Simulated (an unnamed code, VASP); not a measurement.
**PbS in VASP and in the unnamed code**

Contents of INCAR:

```
PREC = Accurate ; ENCUT = 600
EDIFF = 1E-6 ; ISMEAR = 0
SIGMA = 0.1 ; LREAL = False
LASPH = True ; NELM = 100
ALGO = Normal ; ISIF = 3
LWAVE = False ; LCHARG = False
GGA = PE ; IBRION = 2
NSW = 90 ; EDIFFG = -0.04
```

KPOINTS

```
Automatic mesh
0
Gamma
  4 6 6
```

The input POSCAR:

```
PbS
1.0
    5.0466645700      0.0000000000      0.0000000000
    0.0000000000      2.2988653800      2.9622050300
    0.0000000000     -2.2988653800      2.9622050300
Pb S
1 1
Direct
    0.0000000000      0.3569912600      0.3569912600
    0.5000000000      0.0340133500      0.0340133500
```

Input for the unnamed code:

```yaml
crystal:
  lattice:
    - [5.04666457, 0.0, 0.0]
    - [0.0, 2.29886538, 2.96220503]
    - [0.0, -2.29886538, 2.96220503]
  atoms:
    - { symbol: Pb, position: [0.0, 0.35699126, 0.35699126] }
    - { symbol: S, position: [0.5, 0.03401335, 0.03401335] }
basis:
  ecutwfc: 420
kpoints:
  mp_grid: { grid: [4, 6, 6] }
hamiltonian:
  xc: pbe
scf:
  occupations: { method: gaussian, width: 0.1 }
  lower_state_search: "off"
output:
  forces: true
  stress: true
  eigenvalues: true
relax:
  adjacent_minimum: "off"
  f_tol: 0.04
  max_steps: 70
  cell: { stress_tol: 0.4 }
```

Alike in both runs: task relaxation of cell and atoms; functional PBE; k mesh 4 × 6 × 6; occupations gaussian, width 0.1 eV; no spin polarisation.

|  | VASP | unnamed code |
| --- | --- | --- |
| version | VASP 6.6.1 | unnamed code |
| potentials or method | VASP PAW PBE potentials, release 64 (Pb_d, S), cutoff 600 eV | scalar-relativistic, plane waves, PAW |
| valence electrons in the cell | 20 | 20 |

VASP gave:

* gap on the k mesh at the Fermi level, each at its own relaxed structure (eV): none
* relaxed volume (Å³/atom): 27.17
* relaxed cell length with the largest relative difference (Å): 4.059

Q: Estimate the unnamed code's values.

A: gap on the k mesh at the Fermi level, each at its own relaxed structure (eV): none; relaxed volume (Å³/atom): 27.07; relaxed cell length with the largest relative difference (Å): 4.025.

A gap of «none» marks a metal or a gap that the smearing closes.

Spin-orbit coupling is off throughout. Noted on VASP's run: the volume moved by over 15 %.

Run times:

|  | VASP | unnamed code |
| --- | --- | --- |
| wall time | not given | 31 s |
| run on | 1 core | 1 thread |
| processor | Intel Xeon Platinum 8488C (Sapphire Rapids) | Intel Xeon at 2.8 GHz (Skylake/Cascade Lake) |
| launch command | `mpirun -np 1 vasp_std > vasp.out` | `dft run input.yaml --threads 1 --pin off --max-ram 2560MiB --backend cpu --events-out ev --progress --plain --runs-dir out` |

Each run was timed once on a host shared with other jobs, which can slow it. The unnamed code's time covers its whole relaxation, of 10 steps. The unnamed code was a development build.
